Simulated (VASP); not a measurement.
AlP: single point with r2SCAN

Crystal: AlP.

```
P Al
1.0
     0.00000    2.74355    2.74355
     2.74355    0.00000    2.74355
     2.74355    2.74355    0.00000
P Al
1 1
Direct
  0.75000 0.75000 0.75000
  0.00000 0.00000 0.00000
```

| Item | Value |
| --- | --- |
| Program | VASP 6.6.1 |
| Task | single point |
| Functional | r2SCAN |
| Potentials or basis | VASP PAW PBE potentials, release 64 (P, Al) |
| Cutoff | 550 eV |
| k mesh | 8 × 8 × 8 |
| Occupations | fermi-dirac, width 0.05 eV |
| Spin | no spin polarisation |

```json
{
  "Pressure": "-0.7 GPa",
  "Band gap on the k mesh": "1.94 eV (least direct gap 3.87 eV)"
}
```

Levels at points of the mesh, in eV from the valence-band top:
| k point | band 1 | band 2 | band 3 | band 4 | band 5 | band 6 | band 7 | band 8 | band 9 |
| --- | --- | --- | --- | --- | --- | --- | --- | --- | --- |
| (0.00, 0.00, 0.00) | -11.90 | 0.00 | 0.00 | 0.00 | 3.87 | 4.95 | 4.95 | 4.95 | 9.29 |
| (0.50, 0.00, 0.00) | -10.19 | -5.60 | -0.78 | -0.78 | 3.27 | 5.22 | 5.22 | 8.90 | 12.12 |
| (0.50, 0.50, 0.00) | -9.52 | -5.38 | -2.15 | -2.15 | 1.94 | 2.85 | 11.86 | 11.86 | 12.70 |

It took 120 s on 1 thread of Intel Xeon 8259CL, on a shared host, peak memory 0.17 GiB.

Caveat: the PAW data sets were made with another functional, which shifts forces and pressure a little. A k mesh can miss the band edges.
